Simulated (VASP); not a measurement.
A run of VASP 6.6.1 is set up as follows.

INCAR

```
SYSTEM = Si
PREC     = Accurate       ! precision mode
ENCUT    = 520            ! plane-wave cutoff, eV
EDIFF    = 1E-7           ! SCF threshold, eV
ISMEAR   = 0              ! smearing method
SIGMA    = 0.1            ! smearing width, eV
LREAL    = .False.        ! projectors in reciprocal space
LASPH    = .True.         ! aspherical terms in the spheres
NELM     = 100            ! most SCF steps
ALGO     = Normal         ! electronic algorithm
ISIF     = 2              ! what is computed and relaxed
LWAVE    = .False.        ! write WAVECAR
LCHARG   = .True.         ! write CHGCAR
LDIPOL   = .True.       
IDIPOL   = 3            
DIPOL    = 0.5 0.5 0.500
GGA      = PE             ! functional
LELF     = .True.         ! ELF
LVHAR    = .True.       
LVACPOTAV= .True.       
NBANDS   = 11             ! bands
```

Contents of KPOINTS:

```
Automatic mesh
0
Gamma
  15 15 1
  0 0 0
```

File POSCAR:

```
Si
1.0
    3.6260000000      0.0000000000      0.0000000000
   -1.8130000000      3.1402081141      0.0000000000
    0.0000000000      0.0000000000     28.0000000000
Si
2
Direct
    0.3333333333      0.6666666667      0.5051071429
    0.6666666667      0.3333333333      0.4948928571
```

Potentials or basis: VASP PAW PBE potentials, release 64 (Si).

Run with:

```console
$ cat potpaw_PBE.64/Si/POTCAR > POTCAR
$ mpirun -np 1 vasp_std > vasp.out
```

Task: Predict the work function of the upper face.

Result: 4.47 eV.

Task: What does it give for the work function of the lower face?

Result: 4.47 eV.

Forces on the atoms (eV/Å):
```
Si   0.000  0.000  0.741
Si   0.000  0.000 -0.741
```

Run time: the PBE single point behind this (2 atoms in its input) took 1.7 min on one MPI rank of AMD EPYC 9R45 (Zen 5). The host was shared, so the time is rough.
